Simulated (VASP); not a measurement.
Input of a VASP 6.6.1 run:

INCAR

```
ALGO = Normal
EDIFF = 1E-6
EDIFFG = -0.01
ENCUT = 600
GGA = PE
IBRION = 2
ISIF = 4
ISMEAR = 0
LASPH = T
LCHARG = F
LREAL = F
LWAVE = F
NELM = 60
NSW = 50
PREC = Accurate
SIGMA = 0.02
```

Contents of KPOINTS:

```
k-points
0
Gamma
  6 6 6
```

The input POSCAR:

```
BeS2
1.0
    4.6090903584      0.0000000000      0.0000000000
    0.0000000000      4.6090903584      0.0000000000
    0.0000000000      0.0000000000      5.3351339344
Be S
2 4
Direct
    0.0000000000      0.0000000000      0.0000000000
    0.5000000000      0.5000000000      0.0000000000
    0.8397691066      0.3397691066      0.2138212990
    0.1602308934      0.6602308934      0.2138212990
    0.3397691066      0.1602308934      0.7861787010
    0.6602308934      0.8397691066      0.7861787010
```

Potentials or basis: VASP PAW PBE potentials, release 64 (Be, S).

Run with:

```bash
$ cat potpaw_PBE.64/Be/POTCAR potpaw_PBE.64/S/POTCAR > POTCAR
$ mpirun -np 1 vasp_std > vasp.out
```

Predict the band gap on the k mesh.

2.19 eV (least direct gap 2.42 eV).

Step by step:
| step | energy change (eV) | largest force (eV/Å) | pressure (GPa) | volume (Å³) |
| --- | --- | --- | --- | --- |
| 1 | 0.0000 | 0.2246 | 2.87 | 113.34 |
| 2 | -0.0099 | 0.1676 | 2.20 | 113.34 |
| 3 | -0.0132 | 0.2440 | 1.51 | 113.34 |
| 4 | -0.0190 | 0.1030 | 1.23 | 113.34 |
| 5 | -0.0200 | 0.0351 | 1.07 | 113.34 |
| 6 | -0.0203 | 0.0212 | 1.10 | 113.34 |
| 7 | -0.0207 | 0.0112 | 1.16 | 113.34 |
| 8 | -0.0206 | 0.0581 | 1.27 | 113.34 |
| 9 | -0.0208 | 0.0296 | 1.20 | 113.34 |
| 10 | -0.0209 | 0.0188 | 1.13 | 113.34 |
| 11 | -0.0209 | 0.0146 | 1.14 | 113.34 |
| 12 | -0.0210 | 0.0099 | 1.12 | 113.34 |

Caveat: this functional lacks dispersion, which binds layers or chains, so the pressure and a relaxed spacing across them are unreliable. A k mesh can miss the band edges.

The PBE cell relaxation behind this (6 atoms in its input) took 11 min of wall time on one MPI rank of Intel Xeon Platinum 8488C (Sapphire Rapids). The host was shared with other jobs.
